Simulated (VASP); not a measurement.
# Ti2Cl3 (R-3c) in VASP: further runs

Runs on Ti2Cl3. Level: PBE. Tasks: single point.

Program: VASP 6.6.1. These are calculated values, not measurements. Logs are shortened: lines on timing, memory, paths and dates and some standing lists are left out, and cuts for length are marked.

## (1) The cell of the first run

Symmetry: R-3c, No. 167, trigonal system. The conventional cell has a = 5.707 Å, b = 5.707 Å, c = 19.148 Å, α = 90.00°, β = 90.00°, γ = 120.00°. Ti (site symmetry 3) has 6 Cl at 2.49 to 2.50 Å and 4 Ti at 3.10 to 3.30 Å within 3.3 Å. Cl (site symmetry 2) has 4 Ti at 2.49 to 2.50 Å and 6 Cl at 3.26 to 3.37 Å within 3.4 Å.

## (2) Single point, PBE

Input file INCAR:

```
SYSTEM = Ti2Cl3
ALGO = Normal
EDIFF = 1E-6
ENCUT = 500
GGA = PE
GGA_COMPAT = .False.
ISIF = 2
ISMEAR = 0
LASPH = .True.
LCHARG = .False.
LREAL = .False.
LWAVE = .False.
NBANDS = 56
NELM = 120
PREC = Accurate
SIGMA = 0.1
```

Input file KPOINTS:

```
k-points
0
Gamma
  6 6 6
  0 0 0
```

Input file POSCAR:

```
Ti2Cl3
1.0
    2.8535873342      1.6475194155      6.3825834800
   -2.8535873342      1.6475194155      6.3825834800
    0.0000000000     -3.2950388311      6.3825834800
Ti Cl
4 6
Direct
    0.3309459169      0.3309459169      0.3309459169
    0.1690540831      0.1690540831      0.1690540831
    0.6690540831      0.6690540831      0.6690540831
    0.8309459169      0.8309459169      0.8309459169
    0.5904330172      0.9095669828      0.2500000000
    0.2500000000      0.5904330172      0.9095669828
    0.9095669828      0.2500000000      0.5904330172
    0.4095669828      0.0904330172      0.7500000000
    0.7500000000      0.4095669828      0.0904330172
    0.0904330172      0.7500000000      0.4095669828
```

Potentials or basis: VASP PAW PBE potentials, release 64 (Ti_sv, Cl).

The run is started by

```bash
> cat potpaw_PBE.64/Ti_sv/POTCAR potpaw_PBE.64/Cl/POTCAR > POTCAR
> mpirun -np 1 vasp_std > vasp.out
```

OUTCAR:

```text
SYSTEM = Ti2Cl3
   EDIFF = 1E-6
   ENCUT = 500
   GGA = PE
   ISIF = 2
   ISMEAR = 0
   LASPH = .True.
   LREAL = .False.
   NELM = 120
   PREC = Accurate

 ion  position               nearest neighbor table
   1  0.331  0.331  0.331-   7 2.49   6 2.49   5 2.49   9 2.50   8 2.50  10 2.50
   2  0.169  0.169  0.169-   6 2.49   7 2.49   5 2.49  10 2.50   8 2.50   9 2.50
   3  0.669  0.669  0.669-  10 2.49   9 2.49   8 2.49   6 2.50   5 2.50   7 2.50
   4  0.831  0.831  0.831-   9 2.49  10 2.49   8 2.49   7 2.50   5 2.50   6 2.50
   5  0.590  0.910  0.250-   1 2.49   2 2.49   3 2.50   4 2.50
   6  0.250  0.590  0.910-   2 2.49   1 2.49   3 2.50   4 2.50
   7  0.910  0.250  0.590-   1 2.49   2 2.49   4 2.50   3 2.50
   8  0.410  0.090  0.750-   3 2.49   4 2.49   1 2.50   2 2.50
   9  0.750  0.410  0.090-   4 2.49   3 2.49   1 2.50   2 2.50
  10  0.090  0.750  0.410-   3 2.49   4 2.49   2 2.50   1 2.50

  LATTYP: Found a trigonal (rhomboedric) cell.
 ALAT       =     7.1829417913
 COS(alpha) =     0.6843486588

  Lattice vectors:

 A1 = (   2.8535873342,   1.6475194155,   6.3825834800)
 A2 = (  -2.8535873342,   1.6475194155,   6.3825834800)
 A3 = (   0.0000000000,  -3.2950388311,   6.3825834800)

Analysis of symmetry for initial positions (statically):
=====================================================================
 Subroutine PRICEL returns:
 Original cell was already a primitive cell.

 Routine SETGRP: Setting up the symmetry group for a
 trigonal (rhombohedral) supercell.

 Subroutine GETGRP returns: Found 12 space group operations
 (whereof  6 operations were pure point group operations)
 out of a pool of 12 trial point group operations.

The static configuration has the point symmetry S_6 .
 The point group associated with its full space group is D_3d.

Analysis of symmetry for dynamics (positions and initial velocities):
=====================================================================
 Subroutine PRICEL returns:
 Original cell was already a primitive cell.

 Routine SETGRP: Setting up the symmetry group for a
 trigonal (rhombohedral) supercell.

 Subroutine GETGRP returns: Found 12 space group operations
 (whereof  6 operations were pure point group operations)
 out of a pool of 12 trial point group operations.

The dynamic configuration has the point symmetry S_6 .
 The point group associated with its full space group is D_3d.

 Subroutine INISYM returns: Found 12 space group operations
 (whereof  6 operations are pure point group operations),
 and found     1 'primitive' translations

----------------------------------------------------------------------------------------

                                     Primitive cell

  volume of cell :     180.0402

  direct lattice vectors                    reciprocal lattice vectors
     2.853587334  1.647519415  6.382583480     0.175218047  0.101162187  0.052225456
    -2.853587334  1.647519415  6.382583480    -0.175218047  0.101162187  0.052225456
     0.000000000 -3.295038831  6.382583480     0.000000000 -0.202324373  0.052225456

  length of vectors
     7.182941791  7.182941791  7.182941791     0.208956097  0.208956097  0.208956097

  position of ions in fractional coordinates (direct lattice)
     0.330945917  0.330945917  0.330945917
     0.169054083  0.169054083  0.169054083
     0.669054083  0.669054083  0.669054083
     0.830945917  0.830945917  0.830945917
     0.590433017  0.909566983  0.250000000
     0.250000000  0.590433017  0.909566983
     0.909566983  0.250000000  0.590433017
     0.409566983  0.090433017  0.750000000
     0.750000000  0.409566983  0.090433017
     0.090433017  0.750000000  0.409566983

  ion indices of the primitive-cell ions
   primitive index   ion index
                 1           1
                 2           2
                 3           3
                 4           4
                 5           5
                 6           6
                 7           7
                 8           8
                 9           9
                10          10

----------------------------------------------------------------------------------------

 KPOINTS: k-points

Automatic generation of k-mesh.
 Grid dimensions read from file:
 generate k-points for:    6    6    6

 Generating k-lattice:

  Cartesian coordinates                     Fractional coordinates (reciprocal lattice)
     0.029203008  0.016860364  0.008704243     0.166666667 -0.000000000  0.000000000
    -0.029203008  0.016860364  0.008704243    -0.000000000  0.166666667  0.000000000
     0.000000000 -0.033720729  0.008704243     0.000000000  0.000000000  0.166666667

  Length of vectors
     0.034826016  0.034826016  0.034826016

  Shift w.r.t. Gamma in fractional coordinates (k-lattice)
     0.000000000  0.000000000  0.000000000

 Subroutine IBZKPT returns following result:
 ===========================================

 Found     32 irreducible k-points:

 Following reciprocal coordinates:
            Coordinates               Weight
  0.000000  0.000000  0.000000      1.000000
  0.166667  0.000000 -0.000000      6.000000
  0.333333  0.000000  0.000000      6.000000
  0.500000  0.000000  0.000000      3.000000
  0.166667  0.166667 -0.000000      6.000000
  0.333333  0.166667  0.000000     12.000000
[... 16 lines left out ...]
  0.500000  0.500000  0.166667      6.000000
 -0.333333  0.500000  0.166667     12.000000
 [... further k-points ...]
   k-points           NKPTS =     32   k-points in BZ     NKDIM =     32   number of bands    NBANDS=     56
   number of dos      NEDOS =    301   number of ions     NIONS =     10
   total plane-waves  NPLWV = 157464
   dimension x,y,z NGX =    54 NGY =   54 NGZ =   54
   dimension x,y,z NGXF=   108 NGYF=  108 NGZF=  108
   ions per type =               4   6
   NGX,Y,Z   is equivalent  to a cutoff of  12.50, 12.50, 12.50 a.u.
   NGXF,Y,Z  is equivalent  to a cutoff of  25.00, 25.00, 25.00 a.u.
 SYSTEM =  Ti2Cl3
   PREC   = accura    normal or accurate (medium, high low for compatibility)
   ISTART =      0    job   : 0-new  1-cont  2-samecut
   ICHARG =      2    charge: 1-file 2-atom 10-const
   ISPIN  =      1    spin polarized calculation?
   LNONCOLLINEAR =      F non collinear calculations
   LSORBIT =      F    spin-orbit coupling
   LASPH  =      T    aspherical Exc in radial PAW
   ENCUT  =  500.0 eV  36.75 Ry    6.06 a.u.  13.10 13.10 13.10*2*pi/ulx,y,z
   NELM   =    120;   NELMIN=  2; NELMDL= -5     # of ELM steps
   EDIFF  = 0.1E-05   stopping-criterion for ELM
   LREAL  =      F    real-space projection
   EDIFFG = 0.1E-04   stopping-criterion for IOM
   NSW    =      0    number of steps for IOM
   IBRION =     -1    ionic relax: 0-MD 1-quasi-New 2-CG
   NFREE  =      0    steps in history (QN), initial steepest desc. (CG)
   ISIF   =      2    stress and relaxation
   ISYM   =      2    0-nonsym 1-usesym 2-fastsym
   POTIM  = 0.5000    time-step for ionic-motion
   TEBEG  =    0.0;   TEEND  =   0.0 temperature during run
   PSTRESS=    0.0 pullay stress
   NELECT =      90.0000    total number of electrons
   NUPDOWN=      -1.0000    fix difference up-down
   EMIN   =  10.00;   EMAX   =-10.00  energy-range for DOS
   EFERMI =   0.00;   METHOD = LEGACY
   ISMEAR =     0;   SIGMA  =   0.10  broadening in eV -4-tet -1-fermi 0-gaus
   EFERMI_NEDOS =   21; number of points for ismear=-14 and -15
   IALGO  =     38    algorithm
   IMIX   =      4    mixing-type and parameters
     AMIX     =   0.40;   BMIX     =  1.00
     AMIX_MAG =   1.60;   BMIX_MAG =  1.00
  volume/ion in A,a.u.               =      18.00       121.50
  Fermi-wavevector in a.u.,A,eV,Ry     =   1.299269  2.455263 22.968005  1.688101
  Thomas-Fermi vector in A             =   2.430544
   LORBIT       =      0    0 simple, 1 ext, 2 COOP (PROOUT), +10 PAW based schemes
   GGA     = PE    functional components
   LHFCALC =     F    Hartree Fock is set to
   AEXX    =    0.0000 exact exchange contribution
   IVDW    =     0    specifies the selected vdW correction
   LEPSILON=     F    determine dielectric tensor
   LRPA    =     F    only Hartree local field effects (RPA)
 non-spin polarized calculation
 Gauss-broadening in eV      SIGMA  =   0.10
  energy-cutoff  :      500.00
  volume of cell :      180.04
 maximum number of plane-waves:      4595
 NGX is ok and might be reduce to    54

 number of electron      90.0000001 magnetization

 Free energy of the ion-electron system (eV)
  ---------------------------------------------------
  ext. energy  EPLUGINS =         0.00000000
  ---------------------------------------------------
  free energy    TOTEN  =       -52.59807303 eV

  energy without entropy =      -52.55854409  energy(sigma->0) =      -52.57830856

 E-fermi :   7.9333     XC(G=0): -10.4174

 val. band max:        7.9313466080   @ k =  -0.3333   0.5000   0.3333
 cond. band min:       7.9411879975   @ k =   0.5000   0.1667   0.1667
 fundamental gap:      0.0098413894
 Fermi energy:         7.9333125646

 k-point     1 :       0.0000    0.0000    0.0000
  band No.  band energies     occupation
      1     -49.4131      2.00000
      2     -49.4017      2.00000
      3     -49.3981      2.00000
      4     -49.3875      2.00000
      5     -25.8756      2.00000
      6     -25.8298      2.00000
[... 48 lines left out ...]
     55       9.6586      0.00000
     56       9.6598      0.00000

 k-point     2 :       0.1667    0.0000   -0.0000
  band No.  band energies     occupation
      1     -49.4122      2.00000
      2     -49.4014      2.00000
      3     -49.3985      2.00000
      4     -49.3884      2.00000
      5     -25.8721      2.00000
      6     -25.8325      2.00000
[... 48 lines left out ...]
     55       9.5780      0.00000
     56       9.6597      0.00000
[... 1237 lines left out ...]
     55       9.4420      0.00000
     56       9.7432      0.00000

 k-point    24 :      -0.3333    0.5000    0.1667
  band No.  band energies     occupation
      1     -49.4071      2.00000
      2     -49.4048      2.00000
      3     -49.3954      2.00000
      4     -49.3932      2.00000
      5     -25.8531      2.00000
      6     -25.8455      2.00000
[... 48 lines left out ...]
     55       9.6020      0.00000
     56       9.7180      0.00000

 [... further k-points ...]

------------------------ aborting loop because EDIFF is reached ----------------------------------------

  FORCE on cell =-STRESS in cart. coord.  units (eV):
  Direction    XX          YY          ZZ          XY          YZ          ZX
  --------------------------------------------------------------------------------------
  -------------------------------------------------------------------------------------
  Total       -0.0065946     -0.0065946      0.2656152      0.0000000     -0.0000000      0.0000000
  in kB       -0.0586852     -0.0586852      2.3637091      0.0000000     -0.0000000      0.0000000
  external PRESSURE =       0.7487796 kB  Pullay stress =       0.0000000 kB

 VOLUME and BASIS-vectors are now :
 -----------------------------------------------------------------------------
  energy-cutoff  :      500.00
  volume of cell :      180.04
      direct lattice vectors                 reciprocal lattice vectors
     2.853587334  1.647519415  6.382583480     0.175218047  0.101162187  0.052225456
    -2.853587334  1.647519415  6.382583480    -0.175218047  0.101162187  0.052225456
     0.000000000 -3.295038831  6.382583480     0.000000000 -0.202324373  0.052225456

 POSITION                                       TOTAL-FORCE (eV/Angst)
 -----------------------------------------------------------------------------------
      0.00000     -0.00000      6.33687         0.000000     -0.000000      0.004495
      0.00000     -0.00000      3.23701         0.000000      0.000000     -0.004495
      0.00000     -0.00000     12.81088         0.000000      0.000000     -0.004495
      0.00000     -0.00000     15.91075         0.000000     -0.000000      0.004495
     -0.91068      1.64752     11.16952         0.004835      0.000000      0.000000
     -0.97146     -1.61243     11.16952        -0.002418      0.004188      0.000000
      1.88213     -0.03509     11.16952        -0.002418     -0.004188      0.000000
      0.91068     -1.64752      7.97823        -0.004835      0.000000      0.000000
      0.97146      1.61243      7.97823         0.002418     -0.004188      0.000000
     -1.88213      0.03509      7.97823         0.002418      0.004188      0.000000
 -----------------------------------------------------------------------------------
    total drift:                               -0.000000      0.000000      0.000000

  FREE ENERGIE OF THE ION-ELECTRON SYSTEM (eV)
  ---------------------------------------------------
  free  energy   TOTEN  =       -52.5980730336 eV

  energy  without entropy=      -52.5585440861  energy(sigma->0) =      -52.57830856
```

It took 14 min on 1 thread of Oxide Virtual Turin-like, shared host; peak memory 0.48 GiB.

What came out:

```yaml
Free_energy: -52.5981 eV
Pressure: 0.1 GPa
Largest_force: 0.005 eV/Å
Band_gap_on_the_k_mesh: zero (bands 45 and 46 overlap by 0.18 eV)
```

Forces on the atoms (eV/Å):
```
Ti   0.000  0.000  0.004
Ti   0.000  0.000 -0.004
Ti   0.000  0.000 -0.004
Ti   0.000  0.000  0.004
Cl   0.005  0.000  0.000
Cl  -0.002  0.004  0.000
Cl  -0.002 -0.004  0.000
Cl  -0.005  0.000  0.000
Cl   0.002 -0.004  0.000
Cl   0.002  0.004  0.000
```

Caveat: semilocal functionals often make such compounds metallic where correlation or magnetic order opens a gap, which also shifts bond lengths.

(Continued in part 2 of 2.)

The gap in the log of VASP goes by the Fermi energy; the results here count the filled bands.